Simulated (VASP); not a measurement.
# Ag (Fm-3m) in VASP: a series of runs, part 2 of 2

VASP 6.6.1.

## (3) Elastic constants, LDA

Input file INCAR:

```
ALGO = Normal
EDIFF = 1E-8
ENCUT = 630
GGA = CA
GGA_COMPAT = False
IBRION = 6
ISIF = 3
ISMEAR = 1
LASPH = True
LCHARG = False
LREAL = False
LWAVE = False
NELM = 120
NFREE = 2
NSW = 1
POTIM = 0.015
PREC = Accurate
SIGMA = 0.1
```

Input file KPOINTS:

```
k-points
0
Gamma
  7 7 7
```

Input file POSCAR:

```
Ag
1.0
    0.0000000000      2.0427500000      2.0427500000
    2.0427500000      0.0000000000      2.0427500000
    2.0427500000      2.0427500000      0.0000000000
Ag
1
Direct
    0.0000000000      0.0000000000      0.0000000000
```

Potentials or basis: VASP PAW LDA potentials, release 64 (Ag_sv_GW).

The run is started by

```
> cat potpaw_LDA.64/Ag_sv_GW/POTCAR > POTCAR
> mpirun -np 1 vasp_std > vasp.out
```

OUTCAR:

```text
EDIFF = 1E-8
   ENCUT = 630
   GGA = CA
   IBRION = 6
   ISIF = 3
   ISMEAR = 1
   LASPH = True
   LREAL = False
   NELM = 120
   NFREE = 2
   NSW = 1
   POTIM = 0.015
   PREC = Accurate

 ion  position               nearest neighbor table
   1  0.000  0.000  0.000-

  LATTYP: Found a face centered cubic cell.
 ALAT       =     4.0855000000

  Lattice vectors:

 A1 = (   0.0000000000,   2.0427500000,   2.0427500000)
 A2 = (   2.0427500000,   0.0000000000,   2.0427500000)
 A3 = (   2.0427500000,   2.0427500000,   0.0000000000)

Analysis of symmetry for initial positions (statically):
=====================================================================
 Subroutine PRICEL returns:
 Original cell was already a primitive cell.

 Routine SETGRP: Setting up the symmetry group for a
 face centered cubic supercell.

 Subroutine GETGRP returns: Found 48 space group operations
 (whereof 48 operations were pure point group operations)
 out of a pool of 48 trial point group operations.

The static configuration has the point symmetry O_h .

Analysis of symmetry for dynamics (positions and initial velocities):
=====================================================================
 Subroutine PRICEL returns:
 Original cell was already a primitive cell.

 Routine SETGRP: Setting up the symmetry group for a
 face centered cubic supercell.

 Subroutine GETGRP returns: Found 48 space group operations
 (whereof 48 operations were pure point group operations)
 out of a pool of 48 trial point group operations.

The dynamic configuration has the point symmetry O_h .

 Subroutine INISYM returns: Found 48 space group operations
 (whereof 48 operations are pure point group operations),
 and found     1 'primitive' translations

----------------------------------------------------------------------------------------

                                     Primitive cell

  volume of cell :      17.0481

  direct lattice vectors                    reciprocal lattice vectors
     0.000000000  2.042750000  2.042750000    -0.244768082  0.244768082  0.244768082
     2.042750000  0.000000000  2.042750000     0.244768082 -0.244768082  0.244768082
     2.042750000  2.042750000  0.000000000     0.244768082  0.244768082 -0.244768082

  length of vectors
     2.888884755  2.888884755  2.888884755     0.423950755  0.423950755  0.423950755

  position of ions in fractional coordinates (direct lattice)
     0.000000000  0.000000000  0.000000000

  ion indices of the primitive-cell ions
   primitive index   ion index
                 1           1

----------------------------------------------------------------------------------------

[... 114 lines left out ...]

------------------------ aborting loop because EDIFF is reached ----------------------------------------

  FORCE on cell =-STRESS in cart. coord.  units (eV):
  Direction    XX          YY          ZZ          XY          YZ          ZX
  --------------------------------------------------------------------------------------
  -------------------------------------------------------------------------------------
  Total       -0.8059913     -0.8059913     -0.8059913     -0.0000000      0.0000000     -0.0000000
  in kB      -75.7469763    -75.7469763    -75.7469763     -0.0000000      0.0000000     -0.0000000
  external PRESSURE =     -75.7469763 kB  Pullay stress =       0.0000000 kB
[... 86 lines left out ...]
  FREE ENERGIE OF THE ION-ELECTRON SYSTEM (eV)
  ---------------------------------------------------
  free  energy   TOTEN  =        -1.7570983481 eV

  energy  without entropy=       -1.7568064266  energy(sigma->0) =       -1.75700104

[... ionic steps 4 to 12 ...]

--------------------------------------- Ionic step       13  -------------------------------------------

 number of electron      18.9999993 magnetization

------------------------ aborting loop because EDIFF is reached ----------------------------------------
[... 65 lines left out ...]
--------------------------------------- Ionic step       15  -------------------------------------------

 number of electron      18.9999997 magnetization

 Free energy of the ion-electron system (eV)
  ---------------------------------------------------
  ext. energy  EPLUGINS =         0.00000000
  ---------------------------------------------------
  free energy    TOTEN  =        -1.74604047 eV

  energy without entropy =       -1.74556140  energy(sigma->0) =       -1.74588078

 E-fermi :   7.2069     XC(G=0): -12.9363

 val. band max:        6.1995402825   @ k =   0.4286   0.2857   0.0000
 cond. band min:       7.2168330407   @ k =   0.4286   0.4286   0.0000
 fundamental gap:      1.0172927582
 Fermi energy:         7.2069323801

 k-point     1 :       0.0000    0.0000    0.0000
  band No.  band energies     occupation
      1     -84.5347      2.00000
      2     -48.2041      2.00000
      3     -48.2041      2.00000
      4     -48.2041      2.00000
      5      -0.9799      2.00000
      6       2.1095      2.00000
      7       2.1095      2.00000
      8       2.1095      2.00000
      9       3.1679      2.00000
     10       3.1679      2.00000
     11      22.7489      0.00000
     12      26.2518      0.00000
     13      26.2518      0.00000
[... 330 lines left out ...]
  FREE ENERGIE OF THE ION-ELECTRON SYSTEM (eV)
  ---------------------------------------------------
  free  energy   TOTEN  =        -1.7460404695 eV

  energy  without entropy=       -1.7455614023  energy(sigma->0) =       -1.74588078

 INTERNAL STRAIN TENSORS FROM STRAINED CELLS
 ============================================

 INTERNAL STRAIN TENSOR FOR ION    1 for displacements in x,y,z  (eV/Angst):
          X           Y           Z          XY          YZ          ZX
  --------------------------------------------------------------------------------
  x    -0.00000     0.00000    -0.00000    -0.00000     0.00000     0.00000
  y     0.00000     0.00000    -0.00000    -0.00000     0.00000     0.00000
  z     0.00000    -0.00000     0.00000     0.00000    -0.00000     0.00000

 INTERNAL STRAIN TENSORS FROM DISPLACED ATOMS
 ============================================

 INTERNAL STRAIN TENSOR FOR ION    1 for displacements in x,y,z  (eV/Angst):
          X           Y           Z          XY          YZ          ZX
  --------------------------------------------------------------------------------
  x     0.00000     0.00000     0.00000     0.00000     0.00000     0.00000
  y     0.00000     0.00000     0.00000     0.00000     0.00000     0.00000
  z     0.00000     0.00000     0.00000     0.00000     0.00000     0.00000

 Eigenvectors and eigenvalues of the dynamical matrix
 ----------------------------------------------------

   1 f  =    0.000000 THz     0.000000 2PiTHz    0.000000 cm-1     0.000000 meV
             X         Y         Z           dx          dy          dz
      0.000000  0.000000  0.000000     0.632094    0.656434    0.411766

   2 f/i=    0.000000 THz     0.000000 2PiTHz    0.000000 cm-1     0.000000 meV
             X         Y         Z           dx          dy          dz
      0.000000  0.000000  0.000000    -0.370494   -0.210693    0.904623

   3 f/i=    0.000000 THz     0.000000 2PiTHz    0.000000 cm-1     0.000000 meV
             X         Y         Z           dx          dy          dz
      0.000000  0.000000  0.000000     0.680582   -0.724364    0.110027

--------------------------------------------------------------------------------------------------------

 ELASTIC MODULI CONTR FROM IONIC RELAXATION (kBar)
 Direction    XX          YY          ZZ          XY          YZ          ZX
 --------------------------------------------------------------------------------
 XX           0.0000      0.0000      0.0000      0.0000      0.0000      0.0000
 YY           0.0000      0.0000      0.0000      0.0000      0.0000      0.0000
 ZZ           0.0000      0.0000      0.0000      0.0000      0.0000      0.0000
 XY           0.0000      0.0000      0.0000      0.0000      0.0000      0.0000
 YZ           0.0000      0.0000      0.0000      0.0000      0.0000      0.0000
 ZX           0.0000      0.0000      0.0000      0.0000      0.0000      0.0000
 --------------------------------------------------------------------------------

 TOTAL ELASTIC MODULI (kBar)
 Direction    XX          YY          ZZ          XY          YZ          ZX
 --------------------------------------------------------------------------------
 XX        1121.6613   1090.6839   1090.6839     -0.0000     -0.0000      0.0000
 YY        1090.6839   1121.6613   1090.6839     -0.0000     -0.0000      0.0000
 ZZ        1090.6839   1090.6839   1121.6613      0.0000     -0.0000     -0.0000
 XY          -0.0000     -0.0000      0.0000    684.0369      0.0000     -0.0000
 YZ          -0.0000     -0.0000     -0.0000      0.0000    684.0369     -0.0000
 ZX           0.0000      0.0000     -0.0000     -0.0000     -0.0000    684.0369
 --------------------------------------------------------------------------------
```

OSZICAR:

```text
N       E                     dE             d eps       ncg     rms          rms(c)
DAV:   1     0.334163061271E+03    0.33416E+03   -0.12940E+04   528   0.214E+03
DAV:   2     0.151142088554E+02   -0.31905E+03   -0.30104E+03   520   0.801E+02
DAV:   3    -0.275771541671E+01   -0.17872E+02   -0.16446E+02   750   0.197E+02
[... 172 lines left out ...]
DAV:   5    -0.174604072690E+01   -0.22180E-05   -0.49050E-05   838   0.108E-01    0.355E-03
DAV:   6    -0.174604057646E+01    0.15044E-06   -0.31786E-06   815   0.407E-02    0.219E-03
DAV:   7    -0.174604047223E+01    0.10423E-06   -0.49937E-07   815   0.197E-02    0.361E-04
DAV:   8    -0.174604046192E+01    0.10315E-07   -0.11652E-08   350   0.362E-03    0.486E-05
DAV:   9    -0.174604046945E+01   -0.75324E-08   -0.58475E-09   345   0.125E-03
  15 F= -.17460405E+01 E0= -.17458808E+01  d E =-.479067E-03
```

stdout:

```text
POSCAR found type information on POSCAR Ag
 POSCAR found :  1 types and       1 ions
 scaLAPACK will be used
 LDA part: xc-table for (Slater(with rela. corr.)+CA(PZ))
 , standard interpolation
 POSCAR, INCAR and KPOINTS ok, starting setup
 FFT: planning ... GRIDC
 FFT: planning ... GRID_SOFT
 FFT: planning ... GRID
 WAVECAR not read
 entering main loop
 Found     1 degrees of freedom:
 Adding 6 more for cell shape distortion
 Finite differences POTIM= 0.01500 DOF=   7
 bond charge predicted
 Finite differences progress:
 bond charge predicted
 Finite differences progress:
 bond charge predicted
 Finite differences progress:
 bond charge predicted
 Finite differences progress:
 bond charge predicted
 Finite differences progress:
 bond charge predicted
 Finite differences progress:
 bond charge predicted
 Finite differences progress:
 bond charge predicted
 Finite differences progress:
 bond charge predicted
 Finite differences progress:
 bond charge predicted
 Finite differences progress:
 bond charge predicted
 Finite differences progress:
 bond charge predicted
 Finite differences progress:
 bond charge predicted
 Finite differences progress:
 bond charge predicted
 Finite differences progress:
```

It took 2.8 min on 1 thread of Intel Xeon Platinum 8488C (Sapphire Rapids), shared host; peak memory 0.19 GiB.

What came out:

* Elastic constants C11, C12, C44: 105, 101, 68 GPa
* Voigt bulk modulus: 103 GPa

Elastic tensor in Voigt notation (GPa, in the Cartesian axes of the cell as first typed):
```
105 101 101   0   0   0
101 105 101   0   0   0
101 101 105   0   0   0
  0   0   0  68   0   0
  0   0   0   0  68   0
  0   0   0   0   0  68
```

Clamped-ion elastic tensor (GPa):
```
105 101 101   0   0   0
101 105 101   0   0   0
101 101 105   0   0   0
  0   0   0  68   0   0
  0   0   0   0  68   0
  0   0   0   0   0  68
```

Pressure term: the cell is under a tension of 7.6 GPa (a pressure of −7.6 GPa), the mean of the first three numbers on the first "in kB" line of OUTCAR. By convention, VASP's IBRION = 6 tables give the curvature of the energy in logarithmic strain, while the moduli and stability follow from the slopes of stress against strain. In a stressed cell the two differ by the pressure in the nine constants of the upper-left block (C11, C12, …, C33). So 7.6 GPa was taken from those nine, and the others, such as C44, are unchanged. That makes C11 105 GPa in place of 112, and the Voigt bulk modulus 103 GPa in place of 110. The table in the OUTCAR excerpt is as VASP printed it.

Caveat: the k points lie up to 0.38 Å⁻¹ apart; the cell is under stress, which shifts elastic constants.

## (4) Single point, PBEsol+D3(BJ)+U, non-collinear spin, zero start, spin-orbit coupling

This run uses another cell than the first one, of 16.27 Å³/atom.

Input file INCAR:

```
SYSTEM = Ag
PREC = Accurate ; ENCUT = 630
EDIFF = 1E-6 ; ISMEAR = 1
SIGMA = 0.05 ; LREAL = .FALSE.
LASPH = .TRUE. ; NELM = 200
ALGO = Normal ; ISIF = 2
LWAVE = .FALSE. ; LCHARG = .FALSE.
MAGMOM = 0 0 0 ; LORBIT = 11
LSORBIT = .TRUE. ; GGA_COMPAT = .FALSE.
LORBMOM = .TRUE. ; LMAXMIX = 4
LDAU = .TRUE. ; LDAUTYPE = 2
LDAUL = 2 ; LDAUU = 6
LDAUJ = 0 ; LDAUPRINT = 1
GGA = PS ; IVDW = 12
NBANDS = 30
```

Input file KPOINTS:

```
Automatic mesh
0
G
  11 11 11
  0 0 0
```

Input file POSCAR:

```
Ag
1.0
    0.0000000000      2.0112972693      2.0112972693
    2.0112972693      0.0000000000      2.0112972693
    2.0112972693      2.0112972693      0.0000000000
Ag
1
Direct
    0.0000000000      0.0000000000      0.0000000000
```

Potentials or basis: VASP PAW PBE potentials, release 64 (Ag_sv_GW).

The run is started by

```
> cat potpaw_PBE.64/Ag_sv_GW/POTCAR > POTCAR
> mpirun -np 1 vasp_ncl > vasp.out
```

It took 43 s on 1 thread of Intel Xeon Platinum 8488C (Sapphire Rapids), shared host; peak memory 0.25 GiB.

The run converged. Its results:

```yaml
Free_energy: 1.4772 eV
Pressure: -1.8 GPa
Net_moment: 0.00 μB per cell
Valence_electrons_inside_the_program's_atomic_spheres: Ag 16.84
Dispersion_energy_per_atom: -0.572 eV
```

Moments on the atoms (μB; x, y, z):
```
Ag  0.00 0.00 0.00
```

Caveat: the PAW data sets were made with another functional, which shifts forces and pressure a little; the U is typed as a test and isn't derived for this compound. The state reached can hang on the start; a lower one may exist.

## (5) Single point, PBE+D4+U, non-collinear spin, zero start, spin-orbit coupling

This run uses another cell than the first one, of 17.76 Å³/atom.

Input file INCAR:

```
ALGO = Normal ; EDIFF = 1E-6
ENCUT = 630 ; GGA = PE
GGA_COMPAT = False ; ISIF = 2
ISMEAR = 1 ; IVDW = 13
LASPH = True ; LCHARG = False
LDAU = True ; LDAUJ = 0
LDAUL = 2 ; LDAUPRINT = 1
LDAUTYPE = 2 ; LDAUU = 7.5
LMAXMIX = 4 ; LORBIT = 11
LORBMOM = True ; LREAL = False
LSORBIT = True ; LWAVE = False
MAGMOM = 0 0 0 ; NBANDS = 30
NELM = 200 ; PREC = Accurate
SIGMA = 0.2
```

Input file KPOINTS:

```
k-points
0
Gamma
  8 8 8
```

Input file POSCAR:

```
Ag
1.0
    0.0000000000      2.0708635645      2.0708635645
    2.0708635645      0.0000000000      2.0708635645
    2.0708635645      2.0708635645      0.0000000000
Ag
1
Direct
    0.0000000000      0.0000000000      0.0000000000
```

Potentials or basis: VASP PAW PBE potentials, release 64 (Ag_sv_GW).

The run is started by

```
> cat potpaw_PBE.64/Ag_sv_GW/POTCAR > POTCAR
> mpirun -np 1 vasp_ncl > vasp.out
```

OUTCAR:

```text
EDIFF = 1E-6
   ENCUT = 630
   GGA = PE
   ISIF = 2
   ISMEAR = 1
   IVDW = 13
   LASPH = True
   LORBIT = 11
   LREAL = False
   LSORBIT = True
   NELM = 200
   PREC = Accurate

 ion  position               nearest neighbor table
   1  0.000  0.000  0.000-

  LATTYP: Found a face centered cubic cell.
 ALAT       =     4.1417271290

  Lattice vectors:

 A1 = (   0.0000000000,   2.0708635645,   2.0708635645)
 A2 = (   2.0708635645,   0.0000000000,   2.0708635645)
 A3 = (   2.0708635645,   2.0708635645,   0.0000000000)

Analysis of symmetry for initial positions (statically):
=====================================================================
 Subroutine PRICEL returns:
 Original cell was already a primitive cell.
[... 1095 lines left out ...]

 Spin-Orbit-Coupling matrix elements

 Ion:    1  E_soc:     -0.7858021
 l=   1
     0.0000000    -0.1199871    -0.1199871
    -0.1199871     0.0000000    -0.1199871
    -0.1199871    -0.1199871     0.0000000
 l=   2
     0.0000000    -0.0022616     0.0000000    -0.0022616    -0.0087183
    -0.0022616     0.0000000    -0.0065387    -0.0022616    -0.0021796
     0.0000000    -0.0065387     0.0000000    -0.0065387     0.0000000
    -0.0022616    -0.0022616    -0.0065387     0.0000000    -0.0021796
    -0.0087183    -0.0021796     0.0000000    -0.0021796     0.0000000
 l=   3
     0.0000000    -0.0000000     0.0000000     0.0000000     0.0000000    -0.0000000    -0.0000000
    -0.0000000     0.0000000    -0.0000000     0.0000000    -0.0000000    -0.0000000    -0.0000000
     0.0000000    -0.0000000     0.0000000    -0.0000000    -0.0000000    -0.0000000     0.0000000
     0.0000000     0.0000000    -0.0000000     0.0000000    -0.0000000     0.0000000     0.0000000
     0.0000000    -0.0000000    -0.0000000    -0.0000000     0.0000000    -0.0000000     0.0000000
    -0.0000000    -0.0000000    -0.0000000     0.0000000    -0.0000000     0.0000000    -0.0000000
    -0.0000000    -0.0000000     0.0000000     0.0000000     0.0000000    -0.0000000     0.0000000

 total charge

# of ion       s       p       d       f       tot
--------------------------------------------------
    1        2.165   6.036   8.663   0.004  16.867

 magnetization (x)

# of ion       s       p       d       f       tot
--------------------------------------------------
    1        0.000   0.000   0.000   0.000   0.000

 magnetization (y)

# of ion       s       p       d       f       tot
--------------------------------------------------
    1        0.000   0.000  -0.000   0.000   0.000

 magnetization (z)

# of ion       s       p       d       f       tot
--------------------------------------------------
    1        0.000   0.000   0.000   0.000   0.000
```

Wall time 1.8 min (1 thread of AMD EPYC, shared host); peak memory 0.19 GiB.

What came out:

```yaml
Free_energy: 2.8950 eV
Pressure: -0.8 GPa
Net_moment: 0.00 μB per cell
Valence_electrons_inside_the_program's_atomic_spheres: Ag 16.87
Dispersion_energy_per_atom: -0.547 eV
```

Moments on the atoms (μB; x, y, z):
```
Ag  0.00 0.00 0.00
```

Caveat: the U is typed as a test and isn't derived for this compound. The state reached can hang on the start; a lower one may exist.

## (6) The runs side by side

| task | level | potentials or basis | spin | U | cell | k mesh | smearing | ions in elastic constants | pressure (GPa) | moment (μB) |
| --- | --- | --- | --- | --- | --- | --- | --- | --- | --- | --- |
| relaxation of cell and atoms | PBE+D4+U | VASP PAW PBE potentials, release 64 (Ag_sv_GW) | non-collinear, zero start, SOC | Ag d U = 4.5 eV | relaxed from a = 2.889 Å, angles 60.0°, 1 atom | 11 × 11 × 11 | tetrahedron | - | 0.0 | 0.00 |
| elastic constants | LDA | VASP PAW LDA potentials, release 64 (Ag_sv_GW) | off | - | a = 2.889 Å, angles 60.0°, 1 atom | 7 × 7 × 7 | methfessel-paxton 0.1 eV | relaxed | - | - |
| single point | PBEsol+D3(BJ)+U | VASP PAW PBE potentials, release 64 (Ag_sv_GW) | non-collinear, zero start, SOC | Ag d U = 6.0 eV | a = 2.844 Å, angles 60.0°, 1 atom | 11 × 11 × 11 | methfessel-paxton 0.05 eV | - | -1.8 | 0.00 |
| single point | PBE+D4+U | VASP PAW PBE potentials, release 64 (Ag_sv_GW) | non-collinear, zero start, SOC | Ag d U = 7.5 eV | a = 2.929 Å, angles 60.0°, 1 atom | 8 × 8 × 8 | methfessel-paxton 0.2 eV | - | -0.8 | 0.00 |

Alike in all rows: cutoff (eV) 630.

Caveats: some runs use coarse meshes; the U is typed as a test and isn't derived for this compound (at least some runs); the cell is under stress, which shifts elastic constants (at least some runs); the PAW data sets were made with another functional, which shifts forces and pressure a little (at least some runs).

Total energies depend on the potentials used, so only differences within one code and one set of settings carry meaning.
